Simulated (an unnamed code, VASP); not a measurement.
One calculation of W, two programs

Contents of INCAR:

```
PREC = Accurate
ENCUT = 520
EDIFF = 1E-6
ISMEAR = 0
SIGMA = 0.15
LREAL = F
LASPH = T
NELM = 60
ALGO = Fast
ISIF = 2
LWAVE = F
LCHARG = T
LELF = T
LVHAR = T
NBANDS = 13
```

File KPOINTS:

```
regular mesh
0
Gamma
  20 20 20
```

POSCAR

```
W
1.0
   -1.4426317897      1.5523972520      1.5523972520
    1.5523972520     -1.4426317897      1.5523972520
    1.5523972520      1.5523972520     -1.4426317897
W
1
Direct
    0.0000000000      0.0000000000      0.0000000000
```

Input for the unnamed code:

```yaml
crystal:
  lattice:
    - [-1.4426317897, 1.552397252, 1.552397252]
    - [1.552397252, -1.4426317897, 1.552397252]
    - [1.552397252, 1.552397252, -1.4426317897]
  atoms:
    - { symbol: W, position: [0.0, 0.0, 0.0] }
basis:
  ecutwfc: 420
kpoints:
  mp_grid: { grid: [20, 20, 20] }
hamiltonian:
  xc: lda
  pseudopotentials: { kind: paw, paw: { folder: soft_1 } }
scf:
  occupations: { method: gaussian, width: 0.15 }
output:
  forces: true
  stress: true
  eigenvalues: true
```

Change from the starting cell: equal engineering shear yz, xz and xy +0.0700, equal normal strain along x, y and z -0.0100.

Alike in both runs: task single point; functional LDA; k mesh 20 × 20 × 20; occupations gaussian, width 0.15 eV; no spin polarisation.

|  | VASP | unnamed code |
| --- | --- | --- |
| version | VASP 6.6.1 | unnamed code |
| potentials or method | VASP PAW LDA potentials, release 64 (W_sv) | scalar-relativistic, plane waves, PAW |
| plane-wave cutoff (eV) | 520 | 420 |
| valence electrons in the cell | 14 | 14 |

The unnamed code gave:

| Quantity | Value |
| --- | --- |
| gap on the k mesh at the Fermi level (eV) | none |
| pressure (GPa) | 14.5 |
| traceless stress, the component that is largest in VASP (GPa) | -9.69 |

**Question.** Estimate VASP's values.

**Answer.** gap on the k mesh at the Fermi level (eV): none; pressure (GPa): 16.8; traceless stress, the component that is largest in VASP (GPa): -9.88.

The unnamed code warns that its potentials were made for another functional, while VASP's fit it. LDA's correlation is that of Perdew and Zunger in VASP and of Perdew and Wang (1992) in the unnamed code. A gap of «none» marks a metal or a gap that the smearing closes.

Neither program's run includes spin-orbit coupling.

How long it took:

|  | unnamed code | VASP |
| --- | --- | --- |
| wall time | 8.1 s | not given |
| run on | 1 thread | 1 core |
| processor | Arm Neoverse V1 | Intel Xeon Platinum 8559C (Emerald Rapids) |
| launch command | `dft run input.yaml --threads 1 --pin off --max-ram 2048MiB --backend cpu --events-out ev --progress --plain --runs-dir out` | `mpirun -np 1 vasp_std > vasp.out` |

Each time is that of a single run on a shared host, so it is rough. A run may also have computed things that aren't shown. The unnamed code was a development build.
